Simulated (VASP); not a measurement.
# Ir4W (Fmm2) in VASP: a series of runs

Aim: see how the results for Ir4W move with the level of theory and the settings. Levels: PBE, LDA. Tasks: single point.

Everything below comes from runs of VASP 6.6.1. Logs are shortened: lines on timing, memory, paths and dates and some standing lists are left out, and cuts for length are marked.

**1. The cell of the first run**

Symmetry: Fmm2, No. 42, orthorhombic system. The conventional cell has a = 4.640 Å, b = 8.863 Å, c = 8.959 Å, α = 90.00°, β = 90.00°, γ = 90.00°. Within 3.3 Å of Ir (site symmetry mm2) lie 5 Ir at 2.48 to 2.91 Å and 2 W at 2.53 Å. Ir (site symmetry m) has 1 W at 2.42 Å and 6 Ir at 2.48 to 2.89 Å within 3.2 Å. Ir (site symmetry mm2) has 9 Ir at 2.71 to 2.91 Å and 3 W at 2.76 to 2.89 Å within 3.6 Å. Within 3.2 Å of W (site symmetry mm2) lie 7 Ir at 2.42 to 2.89 Å.

The cell was generated, and may not be a known phase.

**2. Single point, PBE, collinear spin**

Contents of INCAR:

```
PREC     = Accurate       # precision mode
ENCUT    = 500            # plane-wave cutoff, eV
EDIFF    = 1E-6           # SCF threshold, eV
ISMEAR   = 0              # smearing method
SIGMA    = 0.1            # smearing width, eV
LREAL    = F              # projectors in reciprocal space
LASPH    = T              # aspherical terms in the spheres
NELM     = 200            # most SCF steps
ALGO     = Normal         # electronic algorithm
ISIF     = 2              # what is computed and relaxed
LWAVE    = F              # write WAVECAR
LCHARG   = F              # write CHGCAR
ISPIN    = 2              # spin polarisation
MAGMOM   = 1 1 1 1 0      # initial moments
LORBIT   = 11             # projections on sites
LMAXMIX  = 4              # l up to which the mixer works
GGA      = PE             # functional
NBANDS   = 37             # bands
GGA_COMPAT= F
```

Contents of KPOINTS:

```
Automatic mesh
0
Gamma
  6 6 6
```

Contents of POSCAR:

```
Ir4W
1.0
    0.0000000000      4.4316818150      4.4796126306
    2.3201622571      0.0000000000      4.4796126306
    2.3201622571      4.4316818150      0.0000000000
Ir W
4 1
Direct
    0.2578392770      0.2578392770      0.7421607230
    0.6507067162      0.2620995641      0.7379004359
    0.2620995641      0.6507067162      0.3492932838
    0.9534023080      0.9534023080      0.0465976920
    0.6457820948      0.6457820948      0.3542179052
```

Potentials or basis: VASP PAW PBE potentials, release 64 (Ir, W_sv).

Launch:

```console
> cat potpaw_PBE.64/Ir/POTCAR potpaw_PBE.64/W_sv/POTCAR > POTCAR
> mpirun -np 1 vasp_std > vasp.out
```

OUTCAR:

```text
PREC = Accurate
   ENCUT = 500
   EDIFF = 1E-6
   ISMEAR = 0
   LREAL = F
   LASPH = T
   NELM = 200
   ISIF = 2
   ISPIN = 2
   LORBIT = 11
   GGA = PE

 ion  position               nearest neighbor table
   1  0.258  0.258  0.742-   2 2.48   3 2.48   5 2.53   5 2.53   4 2.73   4 2.91   4 2.91
   2  0.651  0.262  0.738-   5 2.42   1 2.48   3 2.52   3 2.52   4 2.71   4 2.89   4 2.89
   3  0.262  0.651  0.349-   5 2.42   1 2.48   2 2.52   2 2.52   4 2.71   4 2.89   4 2.89
   4  0.953  0.953  0.047-   2 2.71   3 2.71   1 2.73   5 2.76   2 2.89   2 2.89   3 2.89   3 2.89
                             5 2.89   5 2.89   1 2.91   1 2.91
   5  0.646  0.646  0.354-   2 2.42   3 2.42   1 2.53   1 2.53   4 2.76   4 2.89   4 2.89

  LATTYP: Found a face centered orthorhombic cell.
 ALAT       =     4.6403245142
 B/A-ratio  =     1.9100740913
 C/A-ratio  =     1.9307324808

  Lattice vectors:

 A1 = (   0.0000000000,   4.4316818150,   4.4796126306)
 A2 = (   2.3201622571,   0.0000000000,   4.4796126306)
 A3 = (   2.3201622571,   4.4316818150,   0.0000000000)

Analysis of symmetry for initial positions (statically):
=====================================================================
 Subroutine PRICEL returns:
 Original cell was already a primitive cell.

 Routine SETGRP: Setting up the symmetry group for a
 face centered orthorhombic supercell.

 Subroutine GETGRP returns: Found  4 space group operations
 (whereof  4 operations were pure point group operations)
 out of a pool of  8 trial point group operations.

The static configuration has the point symmetry C_2v.

Analysis of symmetry for dynamics (positions and initial velocities):
=====================================================================
 Subroutine PRICEL returns:
 Original cell was already a primitive cell.

 Routine SETGRP: Setting up the symmetry group for a
 face centered orthorhombic supercell.

 Subroutine GETGRP returns: Found  4 space group operations
 (whereof  4 operations were pure point group operations)
 out of a pool of  8 trial point group operations.

The dynamic configuration has the point symmetry C_2v.

Analysis of structural, dynamic, and magnetic symmetry:
=====================================================================
 Subroutine PRICEL returns:
 Original cell was already a primitive cell.

 Routine SETGRP: Setting up the symmetry group for a
 face centered orthorhombic supercell.

 Subroutine GETGRP returns: Found  4 space group operations
 (whereof  4 operations were pure point group operations)
[... 135 lines left out ...]
   AEXX    =    0.0000 exact exchange contribution
   IVDW    =     0    specifies the selected vdW correction
   LEPSILON=     F    determine dielectric tensor
   LRPA    =     F    only Hartree local field effects (RPA)
 spin polarized calculation
 Gauss-broadening in eV      SIGMA  =   0.10
  energy-cutoff  :      500.00
  volume of cell :       92.12
 maximum number of plane-waves:      2384
 NGX is ok and might be reduce to    48
   NGX = 23   NGY = 19   NGZ = 19

 number of electron      50.0000002 magnetization      -0.0005193

 number of electron      50.0000002 magnetization       0.0007045

 Free energy of the ion-electron system (eV)
  ---------------------------------------------------
  ext. energy  EPLUGINS =         0.00000000
  ---------------------------------------------------
  free energy    TOTEN  =       -45.90633948 eV

  energy without entropy =      -45.87505738  energy(sigma->0) =      -45.89069843

 E-fermi :   7.0554     XC(G=0): -12.1828

 val. band max:        7.0552864104   @ k =  -0.1667   0.0000   0.1667
 cond. band min:       7.0700665954   @ k =  -0.3333   0.1667   0.0000
 fundamental gap:      0.0147801851
 Fermi energy:         7.0553842903

 spin component 1

 k-point     1 :       0.0000    0.0000    0.0000
  band No.  band energies     occupation
      1     -67.2021      1.00000
      2     -31.4844      1.00000
      3     -31.4085      1.00000
      4     -31.3762      1.00000
      5      -2.0146      1.00000
      6       1.7089      1.00000
[... 949 lines left out ...]
     36      14.6819      0.00000
     37      15.7504      0.00000

 [... further k-points ...]

 spin component 2

 k-point     1 :       0.0000    0.0000    0.0000
  band No.  band energies     occupation
      1     -67.2021      1.00000
      2     -31.4844      1.00000
      3     -31.4085      1.00000
      4     -31.3762      1.00000
      5      -2.0146      1.00000
      6       1.7089      1.00000
[... 949 lines left out ...]
     36      14.6819      0.00000
     37      15.7504      0.00000

 [... further k-points ...]
[... 5 lines left out ...]
  --------------------------------------------------------------------------------------
  -------------------------------------------------------------------------------------
  Total        0.3082747      0.3115689      0.3190409      0.0000000      0.0000000      0.0000000
  in kB        5.3615596      5.4188520      5.5488065      0.0000000      0.0000000      0.0000000
  external PRESSURE =       5.4430727 kB  Pullay stress =       0.0000000 kB

 VOLUME and BASIS-vectors are now :
 -----------------------------------------------------------------------------
  energy-cutoff  :      500.00
  volume of cell :       92.12
      direct lattice vectors                 reciprocal lattice vectors
     0.000000000  4.431681815  4.479612631    -0.215502170  0.112823984  0.111616794
     2.320162257  0.000000000  4.479612631     0.215502170 -0.112823984  0.111616794
     2.320162257  4.431681815  0.000000000     0.215502170  0.112823984 -0.111616794

 POSITION                                       TOTAL-FORCE (eV/Angst)
 -----------------------------------------------------------------------------------
      2.32016      4.43168      2.31004         0.000000      0.000000      0.009389
      2.32016      6.15387      4.08902         0.000000      0.054515     -0.059098
      2.32016      2.70950      4.08902         0.000000     -0.054515     -0.059098
      2.32016      4.43168      8.54175         0.000000      0.000000      0.006199
      2.32016      4.43168      5.78571         0.000000      0.000000      0.102608
 -----------------------------------------------------------------------------------
    total drift:                                0.000003      0.000003     -0.000227

  FREE ENERGIE OF THE ION-ELECTRON SYSTEM (eV)
  ---------------------------------------------------
  free  energy   TOTEN  =       -45.9063394808 eV

  energy  without entropy=      -45.8750573837  energy(sigma->0) =      -45.89069843

 total charge

# of ion       s       p       d       tot
------------------------------------------
    1        0.757   0.577   7.099   8.434
    2        0.764   0.612   7.028   8.403
    3        0.764   0.612   7.028   8.403
    4        0.656   0.564   7.001   8.222
    5        2.441   6.272   3.329  12.041
--------------------------------------------------
tot          5.382   8.637  31.485  45.504

 magnetization (x)

# of ion       s       p       d       tot
------------------------------------------
    1        0.000  -0.000   0.000   0.000
    2       -0.000  -0.000   0.000   0.000
    3       -0.000  -0.000   0.000   0.000
    4       -0.000  -0.000   0.000   0.000
    5       -0.000  -0.000  -0.000  -0.000
--------------------------------------------------
tot         -0.000  -0.000   0.000   0.000
```

Wall time 10 min (1 thread of Intel Xeon 8259CL, shared host); peak memory 0.44 GiB.

What came out:

| Item | Value |
| --- | --- |
| Free energy | -45.9063 eV |
| Pressure | 0.5 GPa |
| Largest force | 0.103 eV/Å |
| Band gap on the k mesh | zero (filled and empty bands overlap) |
| Net moment | 0.00 μB per cell |
| Valence electrons inside the program's atomic spheres | Ir 8.43, 8.40, 8.22 (each value once); W 12.04 |

Forces on the atoms (eV/Å):
```
Ir   0.000  0.000  0.009
Ir   0.000  0.055 -0.059
Ir   0.000 -0.055 -0.059
Ir   0.000  0.000  0.006
W    0.000  0.000  0.103
```

Caveat: spin-orbit coupling is left out, which moves the levels of the heavy elements.

**3. Single point, LDA**

Contents of INCAR:

```
PREC = Accurate
ENCUT = 500
EDIFF = 1E-6
ISMEAR = 0
SIGMA = 0.1
LREAL = F
LASPH = T
NELM = 120
ALGO = Normal
ISIF = 2
LWAVE = F
LCHARG = F
NBANDS = 33
GGA_COMPAT = F
```

Contents of KPOINTS:

```
Automatic mesh
0
Gamma
  10 10 10
```

Contents of POSCAR:

```
Ir4W
1.0
    0.0000000000      4.4334472202      4.4734070418
    2.3234957391      0.0000000000      4.4734070418
    2.3234957391      4.4334472202      0.0000000000
Ir W
4 1
Direct
    0.2580027213      0.2580027213      0.7419972787
    0.6509326452      0.2619682840      0.7380317160
    0.2619682840      0.6509326452      0.3490673548
    0.9533714607      0.9533714607      0.0466285393
    0.6455548489      0.6455548489      0.3544451511
```

Potentials or basis: VASP PAW LDA potentials, release 64 (Ir, W_sv).

Launch:

```console
> cat potpaw_LDA.64/Ir/POTCAR potpaw_LDA.64/W_sv/POTCAR > POTCAR
> mpirun -np 1 vasp_std > vasp.out
```

It took 22 min on 1 thread of Oxide Virtual Turin-like, shared host; peak memory 0.5 GiB.

It converged, with:

```
Free energy            : -52.2773 eV
Pressure               : -10.6 GPa
Largest force          : 0.221 eV/Å
Band gap on the k mesh : zero (bands 25 and 26 overlap by 0.89 eV)
```

Forces on the atoms (eV/Å):
```
Ir   0.000  0.000  0.221
Ir   0.000 -0.169 -0.050
Ir   0.000  0.169 -0.050
Ir   0.000  0.000  0.033
W    0.000  0.000 -0.155
```

Stress tensor (GPa, compression positive):
```
-11.70   0.00   0.00
  0.00 -10.09   0.00
  0.00   0.00  -9.87
```

Levels at points of the mesh, in eV from the Fermi level:
| k point | band 21 | band 22 | band 23 | band 24 | band 25 | band 26 | band 27 | band 28 | band 29 | band 30 |
| --- | --- | --- | --- | --- | --- | --- | --- | --- | --- | --- |
| (0.00, 0.00, 0.00) | -1.57 | -1.42 | -0.95 | -0.23 | -0.04 | 0.32 | 0.53 | 1.65 | 1.86 | 1.99 |
| (0.50, 0.00, 0.00) | -1.14 | -0.94 | -0.60 | -0.15 | 0.14 | 0.34 | 0.83 | 1.63 | 1.96 | 2.07 |
| (0.50, 0.50, 0.00) | -2.37 | -1.63 | -1.17 | -1.14 | -0.24 | -0.04 | 1.20 | 1.67 | 1.95 | 2.19 |
| (0.50, 0.00, 0.50) | -1.74 | -1.51 | -0.94 | -0.76 | -0.60 | 0.18 | 0.55 | 0.89 | 1.76 | 1.84 |
| (0.00, 0.50, 0.50) | -1.28 | -1.11 | -0.98 | 0.11 | 0.67 | 0.87 | 0.96 | 1.01 | 1.59 | 2.29 |

Caveat: the cell stands under tension; spin-orbit coupling is left out, which moves the levels of the heavy elements.
